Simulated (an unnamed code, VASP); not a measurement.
# Pt: VASP beside the unnamed code

File INCAR:

```
SYSTEM = Pt
PREC     = Accurate       ! precision mode
ENCUT    = 520            ! plane-wave cutoff, eV
EDIFF    = 1E-6           ! SCF threshold, eV
ISMEAR   = 0              ! smearing method
SIGMA    = 0.15           ! smearing width, eV
LREAL    = .False.        ! projectors in reciprocal space
LASPH    = .True.         ! aspherical terms in the spheres
NELM     = 60             ! most SCF steps
ALGO     = Normal         ! electronic algorithm
ISIF     = 2              ! what is computed and relaxed
LWAVE    = .False.        ! write WAVECAR
LCHARG   = .False.        ! write CHGCAR
NBANDS   = 11             ! bands
```

File KPOINTS:

```
regular mesh
0
Gamma
  20 20 20
  0 0 0
```

Contents of POSCAR:

```
Pt
1.0
    0.0973383644      1.9565011248      1.9565011248
    1.9565011248      0.0973383644      1.9565011248
    1.9565011248      1.9565011248      0.0973383644
Pt
1
Direct
    0.0000000000      0.0000000000      0.0000000000
```

Input for the unnamed code:

```yaml
crystal:
  lattice:
    - [0.0973383644, 1.9565011248, 1.9565011248]
    - [1.9565011248, 0.0973383644, 1.9565011248]
    - [1.9565011248, 1.9565011248, 0.0973383644]
  atoms:
    - { symbol: Pt, position: [0.0, 0.0, 0.0] }
basis:
  ecutwfc: 420
kpoints:
  mp_grid: { grid: [20, 20, 20] }
hamiltonian:
  xc: lda
  pseudopotentials: { kind: paw, paw: { folder: soft_1 } }
scf:
  occupations: { method: gaussian, width: 0.15 }
output:
  forces: true
  stress: true
  eigenvalues: true
  write_density: true
  write_potential: true
  elf: true
  volumetric_format: npy
```

Change from the starting cell: equal engineering shear yz, xz and xy +0.0500, equal normal strain along x, y and z -0.0200.

Alike in both runs: task single point; functional LDA; k mesh 20 × 20 × 20; occupations gaussian, width 0.15 eV; no spin polarisation.

|  | VASP | unnamed code |
| --- | --- | --- |
| version | VASP 6.6.1 | unnamed code |
| potentials or method | VASP PAW LDA potentials, release 64 (Pt), cutoff 520 eV | scalar-relativistic, plane waves, PAW |
| valence electrons in the cell | 10 | 18 |

The unnamed code gave:

* gap on the k mesh at the Fermi level (eV): none
* pressure (GPa): 25.2
* traceless stress, the component that is largest in VASP (GPa): -6.89

What did VASP give for the same quantities?

gap on the k mesh at the Fermi level (eV): none; pressure (GPa): 26.2; traceless stress, the component that is largest in VASP (GPa): -7.06.

LDA's correlation is that of Perdew and Zunger in VASP and of Perdew and Wang (1992) in the unnamed code. A gap of «none» marks a metal or a gap that the smearing closes. VASP's potentials hold 10 valence electrons a cell and the unnamed code's 18, so a difference there can come from the potentials and not from the codes.

Spin-orbit coupling is off throughout.

Cost of the runs:

- unnamed code: 6 s of wall time on 1 thread of an Intel Xeon 6975P-C (Granite Rapids), started by `dft run input.yaml --threads 1 --pin off --max-ram 2048MiB --backend cpu --events-out ev --progress --plain --runs-dir out`.

Each time is that of a single run on a shared host, so it is rough. A run may also have computed things that aren't shown. The unnamed code was a development build.
